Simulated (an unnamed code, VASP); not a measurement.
**WS2 in VASP and in the unnamed code**

The input INCAR:

```
PREC     = Accurate       # precision mode
ENCUT    = 520            # plane-wave cutoff, eV
EDIFF    = 1E-7           # SCF threshold, eV
ISMEAR   = 0              # smearing method
SIGMA    = 0.05           # smearing width, eV
LREAL    = False          # projectors in reciprocal space
LASPH    = True           # aspherical terms in the spheres
NELM     = 80             # most SCF steps
ALGO     = Normal         # electronic algorithm
ISIF     = 2              # what is computed and relaxed
LWAVE    = False          # write WAVECAR
LCHARG   = True           # write CHGCAR
GGA      = PS             # functional
LELF     = True           # ELF
LVHAR    = True         
NBANDS   = 20             # bands
```

File KPOINTS:

```
regular mesh
0
Gamma
  12 12 12
```

The input POSCAR:

```
WS2
1.0
    1.5738034025      0.9086358181      6.3704647098
   -1.5738034025      0.9086358181      6.3704647098
    0.0000000000     -1.8172716362      6.3704647098
W S
1 2
Direct
    1.0064068116      1.0148091351      0.9972443804
    0.7444238691      0.7402227074      0.7490050847
    0.5804693192      0.5762681575      0.5850505348
```

Input for the unnamed code:

```yaml
crystal:
  lattice:
    - [1.5738034025, 0.9086358181, 6.3704647098]
    - [-1.5738034025, 0.9086358181, 6.3704647098]
    - [0.0, -1.8172716362, 6.3704647098]
  atoms:
    - { symbol: W, position: [1.0064068116, 1.0148091351, 0.9972443804] }
    - { symbol: S, position: [0.7444238691, 0.7402227074, 0.7490050847] }
    - { symbol: S, position: [0.5804693192, 0.5762681575, 0.5850505348] }
basis:
  ecutwfc: 420
kpoints:
  mp_grid: { grid: [12, 12, 12] }
hamiltonian:
  xc: pbesol
scf:
  occupations: { method: gaussian, width: 0.05 }
output:
  forces: true
  stress: true
  eigenvalues: true
  write_density: true
  write_potential: true
  elf: true
  volumetric_format: npy
```

Change from the starting cell: all W atoms moved 0.2 Å in one direction.

Alike in both runs: task single point; functional PBEsol; k mesh 12 × 12 × 12; occupations gaussian, width 0.05 eV; no spin polarisation.

|  | VASP | unnamed code |
| --- | --- | --- |
| version | VASP 6.6.1 | unnamed code |
| potentials or method | VASP PAW PBE potentials, release 64 (W_sv, S) | scalar-relativistic, plane waves, PAW |
| plane-wave cutoff (eV) | 520 | 420 |
| valence electrons in the cell | 26 | 26 |

VASP gave:

```
gap on the k mesh at the Fermi level (eV)                     : 0.47
least direct gap on the mesh (eV)                             : 1.50
pressure (GPa)                                                : 3.9
traceless stress, the component that is largest in VASP (GPa) : 1.76
rms of the force components (eV/Å)                            : 2.634
```

What did the unnamed code give for the same quantities?

gap on the k mesh at the Fermi level (eV): 0.45; least direct gap on the mesh (eV): 1.48; pressure (GPa): 3.8; traceless stress, the component that is largest in VASP (GPa): 1.77; rms of the force components (eV/Å): 2.623.

VASP's potentials were made for PBE, not for PBEsol. Atom by atom the forces differ by 0.015 eV/Å (rms over components). With one functional, cell and mesh, what is left measures potentials, basis and numerics.

Neither program's run includes spin-orbit coupling.

How long it took:

- unnamed code: 22 s of wall time on 2 threads of an AMD EPYC 9R45 (Zen 5), started by `dft run input.yaml --threads 2 --pin off --max-ram 5120MiB --backend cpu --events-out ev --progress --plain --runs-dir out`.

Each time is that of a single run on a host shared with other jobs, which can slow it. A time includes anything else that the run computed. The unnamed code was a development build.
